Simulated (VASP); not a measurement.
# Ru (P6_3/mmc) in VASP: notebook

Runs on Ru. Level: PBEsol. Tasks: single point.

All numbers are computed with VASP 6.6.1; they aren't measurements. Logs are shortened: lines on timing, memory, paths and dates and some standing lists are left out, and cuts for length are marked.

## 1. The cell of the first run

Symmetry: P6_3/mmc, No. 194, hexagonal system. The conventional cell has a = 2.724 Å, b = 2.724 Å, c = 4.310 Å, α = 90.00°, β = 90.00°, γ = 120.00°. Ru (site symmetry -6m2) has 12 Ru at 2.67 to 2.72 Å within 3.5 Å.

## 2. Single point, PBEsol

INCAR reads:

```
  PREC = Accurate
  ENCUT = 500
  EDIFF = 1E-6
  ISMEAR = -1
  SIGMA = 0.05
  LREAL = False
  LASPH = True
  NELM = 120
  ALGO = Normal
  ISIF = 2
  LWAVE = False
  LCHARG = False
  GGA = PS
  NBANDS = 21
  GGA_COMPAT = False
```

KPOINTS reads:

```
Automatic mesh
0
Gamma
  14 14 8
```

POSCAR reads:

```
Ru
1.0
    2.7237197275      0.0000000000      0.0000000000
   -1.3618598638      2.3588104768      0.0000000000
    0.0000000000      0.0000000000      4.3102577801
Ru
2
Direct
    0.3333333333      0.6666666667      0.2500000000
    0.6666666667      0.3333333333      0.7500000000
```

Potentials or basis: VASP PAW PBE potentials, release 64 (Ru_pv).

On the command line:

```sh
cat potpaw_PBE.64/Ru_pv/POTCAR > POTCAR
mpirun -np 1 vasp_std > vasp.out
```

OUTCAR:

```text
PREC = Accurate
   ENCUT = 500
   EDIFF = 1E-6
   ISMEAR = -1
   LREAL = False
   LASPH = True
   NELM = 120
   ISIF = 2
   GGA = PS

 ion  position               nearest neighbor table
   1  0.333  0.667  0.250-   2 2.67   2 2.67   2 2.67   2 2.67   2 2.67   2 2.67
   2  0.667  0.333  0.750-   1 2.67   1 2.67   1 2.67   1 2.67   1 2.67   1 2.67

  LATTYP: Found a hexagonal cell.
 ALAT       =     2.7237197275
 C/A-ratio  =     1.5824894671

  Lattice vectors:

 A1 = (   2.7237197275,   0.0000000000,   0.0000000000)
 A2 = (  -1.3618598638,   2.3588104768,   0.0000000000)
 A3 = (   0.0000000000,   0.0000000000,   4.3102577801)

Analysis of symmetry for initial positions (statically):
=====================================================================
 Subroutine PRICEL returns:
 Original cell was already a primitive cell.

 Routine SETGRP: Setting up the symmetry group for a
 hexagonal supercell.

 Subroutine GETGRP returns: Found 24 space group operations
 (whereof 12 operations were pure point group operations)
 out of a pool of 24 trial point group operations.

The static configuration has the point symmetry D_3d.
 The point group associated with its full space group is D_6h.

Analysis of symmetry for dynamics (positions and initial velocities):
=====================================================================
 Subroutine PRICEL returns:
 Original cell was already a primitive cell.

 Routine SETGRP: Setting up the symmetry group for a
 hexagonal supercell.

 Subroutine GETGRP returns: Found 24 space group operations
 (whereof 12 operations were pure point group operations)
 out of a pool of 24 trial point group operations.

The dynamic configuration has the point symmetry D_3d.
 The point group associated with its full space group is D_6h.

 Subroutine INISYM returns: Found 24 space group operations
 (whereof 12 operations are pure point group operations),
 and found     1 'primitive' translations

----------------------------------------------------------------------------------------

                                     Primitive cell

  volume of cell :      27.6923

  direct lattice vectors                    reciprocal lattice vectors
     2.723719727  0.000000000  0.000000000     0.367144971  0.211971248  0.000000000
    -1.361859864  2.358810477  0.000000000     0.000000000  0.423942496  0.000000000
     0.000000000  0.000000000  4.310257780     0.000000000  0.000000000  0.232004685

  length of vectors
     2.723719727  2.723719728  4.310257780     0.423942496  0.423942496  0.232004685

  position of ions in fractional coordinates (direct lattice)
     0.333333333  0.666666667  0.250000000
     0.666666667  0.333333333  0.750000000

  ion indices of the primitive-cell ions
   primitive index   ion index
                 1           1
                 2           2

----------------------------------------------------------------------------------------

 KPOINTS: Automatic mesh

Automatic generation of k-mesh.
 Grid dimensions read from file:
 generate k-points for:   14   14    8

 Generating k-lattice:

  Cartesian coordinates                     Fractional coordinates (reciprocal lattice)
     0.026224641  0.015140803  0.000000000     0.071428571  0.000000000  0.000000000
     0.000000000  0.030281607  0.000000000     0.000000000  0.071428571  0.000000000
     0.000000000  0.000000000  0.029000586     0.000000000  0.000000000  0.125000000

  Length of vectors
     0.030281607  0.030281607  0.029000586

  Shift w.r.t. Gamma in fractional coordinates (k-lattice)
     0.000000000  0.000000000  0.000000000

 Subroutine IBZKPT returns following result:
 ===========================================

 Found    120 irreducible k-points:

 Following reciprocal coordinates:
            Coordinates               Weight
  0.000000  0.000000  0.000000      1.000000
  0.071429  0.000000  0.000000      6.000000
  0.142857  0.000000  0.000000      6.000000
  0.214286  0.000000  0.000000      6.000000
  0.285714  0.000000  0.000000      6.000000
  0.357143 -0.000000  0.000000      6.000000
[... 16 lines left out ...]
  0.285714  0.285714  0.000000      6.000000
  0.357143  0.285714  0.000000      6.000000
 [... further k-points ...]
   k-points           NKPTS =    120   k-points in BZ     NKDIM =    120   number of bands    NBANDS=     21
   number of dos      NEDOS =    301   number of ions     NIONS =      2
   total plane-waves  NPLWV =  12800
   dimension x,y,z NGX =    20 NGY =   20 NGZ =   32
   dimension x,y,z NGXF=    40 NGYF=   40 NGZF=   64
   ions per type =               2
   NGX,Y,Z   is equivalent  to a cutoff of  12.21, 12.21, 12.34 a.u.
   NGXF,Y,Z  is equivalent  to a cutoff of  24.41, 24.41, 24.68 a.u.
 SYSTEM =  unknown system
   PREC   = accura    normal or accurate (medium, high low for compatibility)
   ISTART =      0    job   : 0-new  1-cont  2-samecut
   ICHARG =      2    charge: 1-file 2-atom 10-const
   ISPIN  =      1    spin polarized calculation?
   LNONCOLLINEAR =      F non collinear calculations
   LSORBIT =      F    spin-orbit coupling
   LASPH  =      T    aspherical Exc in radial PAW
   ENCUT  =  500.0 eV  36.75 Ry    6.06 a.u.   4.97  4.97  7.86*2*pi/ulx,y,z
   NELM   =    120;   NELMIN=  2; NELMDL= -5     # of ELM steps
   EDIFF  = 0.1E-05   stopping-criterion for ELM
   LREAL  =      F    real-space projection
   EDIFFG = 0.1E-04   stopping-criterion for IOM
   NSW    =      0    number of steps for IOM
   IBRION =     -1    ionic relax: 0-MD 1-quasi-New 2-CG
   NFREE  =      0    steps in history (QN), initial steepest desc. (CG)
   ISIF   =      2    stress and relaxation
   ISYM   =      2    0-nonsym 1-usesym 2-fastsym
   POTIM  = 0.5000    time-step for ionic-motion
   TEBEG  =    0.0;   TEEND  =   0.0 temperature during run
   PSTRESS=    0.0 pullay stress
   NELECT =      28.0000    total number of electrons
   NUPDOWN=      -1.0000    fix difference up-down
   EMIN   =  10.00;   EMAX   =-10.00  energy-range for DOS
   EFERMI =   0.00;   METHOD = LEGACY
   ISMEAR =    -1;   SIGMA  =   0.05  broadening in eV -4-tet -1-fermi 0-gaus
   EFERMI_NEDOS =   21; number of points for ismear=-14 and -15
   IALGO  =     38    algorithm
   IMIX   =      4    mixing-type and parameters
     AMIX     =   0.40;   BMIX     =  1.00
     AMIX_MAG =   1.60;   BMIX_MAG =  1.00
  volume/ion in A,a.u.               =      13.85        93.44
  Fermi-wavevector in a.u.,A,eV,Ry     =   1.643140  3.105085 36.734499  2.699910
  Thomas-Fermi vector in A             =   2.733325
   LORBIT       =      0    0 simple, 1 ext, 2 COOP (PROOUT), +10 PAW based schemes
   GGA     = PS    functional components
   LHFCALC =     F    Hartree Fock is set to
   AEXX    =    0.0000 exact exchange contribution
   IVDW    =     0    specifies the selected vdW correction
   LEPSILON=     F    determine dielectric tensor
   LRPA    =     F    only Hartree local field effects (RPA)
 non-spin polarized calculation
  energy-cutoff  :      500.00
  volume of cell :       27.69
 maximum number of plane-waves:       722
 NGX is ok and might be reduce to    20

 number of electron      28.0000015 magnetization

 Free energy of the ion-electron system (eV)
  ---------------------------------------------------
  ext. energy  EPLUGINS =         0.00000000
  ---------------------------------------------------
  free energy    TOTEN  =       -20.30310913 eV

  energy without entropy =      -20.28616187  energy(sigma->0) =      -20.29463550

 E-fermi :  12.3352     XC(G=0): -14.1598

 val. band max:       12.3311442756   @ k =   0.4286   0.0714   0.2500
 cond. band min:      12.3388427686   @ k =   0.2857   0.1429   0.0000
 fundamental gap:      0.0076984930
 Fermi energy:        12.3351990600

 k-point     1 :       0.0000    0.0000    0.0000
  band No.  band energies     occupation
      1     -31.1900      2.00000
      2     -30.3054      2.00000
      3     -30.3054      2.00000
      4     -30.1445      2.00000
      5     -30.1445      2.00000
      6     -30.1121      2.00000
[... 13 lines left out ...]
     20      22.6403      0.00000
     21      22.6795      0.00000

 k-point     2 :       0.0714    0.0000    0.0000
  band No.  band energies     occupation
      1     -31.1736      2.00000
      2     -30.3402      2.00000
      3     -30.3172      2.00000
      4     -30.1809      2.00000
      5     -30.1493      2.00000
      6     -30.1197      2.00000
[... 13 lines left out ...]
     20      22.6402      0.00000
     21      22.6761      0.00000

 k-point     3 :       0.1429    0.0000    0.0000
  band No.  band energies     occupation
      1     -31.1260      2.00000
      2     -30.4376      2.00000
      3     -30.3494      2.00000
      4     -30.2812      2.00000
      5     -30.1635      2.00000
      6     -30.1426      2.00000
[... 13 lines left out ...]
     20      22.6401      0.00000
     21      22.6680      0.00000

 k-point     4 :       0.2143    0.0000    0.0000
  band No.  band energies     occupation
      1     -31.0521      2.00000
      2     -30.5786      2.00000
      3     -30.4223      2.00000
      4     -30.3942      2.00000
      5     -30.1852      2.00000
      6     -30.1808      2.00000
[... 13 lines left out ...]
     20      22.6399      0.00000
     21      22.6595      0.00000

 k-point     5 :       0.2857    0.0000    0.0000
  band No.  band energies     occupation
      1     -30.9598      2.00000
      2     -30.7350      2.00000
      3     -30.5740      2.00000
      4     -30.4423      2.00000
      5     -30.2333      2.00000
      6     -30.2106      2.00000
[... 13 lines left out ...]
     20      22.6396      0.00000
     21      22.6518      0.00000
[... 382 lines left out ...]
     20      22.6335      0.00000
     21      22.7029      0.00000

 k-point    22 :       0.3571    0.2143    0.0000
  band No.  band energies     occupation
      1     -30.9210      2.00000
      2     -30.7580      2.00000
      3     -30.6658      2.00000
      4     -30.6469      2.00000
      5     -30.4436      2.00000
      6     -30.4308      2.00000
[... 13 lines left out ...]
     20      22.6388      0.00000
     21      22.6444      0.00000

 k-point    23 :       0.2857    0.2857    0.0000
  band No.  band energies     occupation
      1     -30.8846      2.00000
      2     -30.7647      2.00000
      3     -30.6523      2.00000
      4     -30.6466      2.00000
      5     -30.4817      2.00000
      6     -30.4550      2.00000
[... 13 lines left out ...]
     20      22.6395      0.00000
     21      22.6417      0.00000

 k-point    24 :       0.3571    0.2857    0.0000
  band No.  band energies     occupation
      1     -30.8877      2.00000
      2     -30.7159      2.00000
      3     -30.7119      2.00000
      4     -30.5944      2.00000
      5     -30.5155      2.00000
      6     -30.5073      2.00000
[... 13 lines left out ...]
     20      22.6406      0.00000
     21      22.6410      0.00000

 [... further k-points ...]
[... 5 lines left out ...]
  --------------------------------------------------------------------------------------
  -------------------------------------------------------------------------------------
  Total       -1.9858017     -1.9858017     -2.3656525      0.0000000      0.0000000      0.0000000
  in kB     -114.8914607   -114.8914607   -136.8682830      0.0000000      0.0000000      0.0000000
  external PRESSURE =    -122.2170681 kB  Pullay stress =       0.0000000 kB

 VOLUME and BASIS-vectors are now :
 -----------------------------------------------------------------------------
  energy-cutoff  :      500.00
  volume of cell :       27.69
      direct lattice vectors                 reciprocal lattice vectors
     2.723719727  0.000000000  0.000000000     0.367144971  0.211971248  0.000000000
    -1.361859864  2.358810477  0.000000000     0.000000000  0.423942496  0.000000000
     0.000000000  0.000000000  4.310257780     0.000000000  0.000000000  0.232004685

 POSITION                                       TOTAL-FORCE (eV/Angst)
 -----------------------------------------------------------------------------------
     -0.00000      1.57254      1.07756         0.000000      0.000000      0.000000
      1.36186      0.78627      3.23269        -0.000000     -0.000000      0.000000
 -----------------------------------------------------------------------------------
    total drift:                               -0.000000      0.000000     -0.000000

  FREE ENERGIE OF THE ION-ELECTRON SYSTEM (eV)
  ---------------------------------------------------
  free  energy   TOTEN  =       -20.3031091323 eV

  energy  without entropy=      -20.2861618656  energy(sigma->0) =      -20.29463550
```

Run time: 45 s. Hardware: 1 thread of Intel Xeon (Emerald Rapids), shared host; peak memory 0.17 GiB.

What came out:

- Free energy: -20.3031 eV
- Pressure: -12.2 GPa
- Band gap on the k mesh: zero (bands 14 and 15 overlap by 3.05 eV)

Stress tensor (GPa, compression positive):
```
-11.49   0.00   0.00
  0.00 -11.49   0.00
  0.00   0.00 -13.69
```

Caveat: the cell stands under tension; the PAW data sets were made with another functional, which shifts forces and pressure a little.

(Continued in part 2 of 2.)
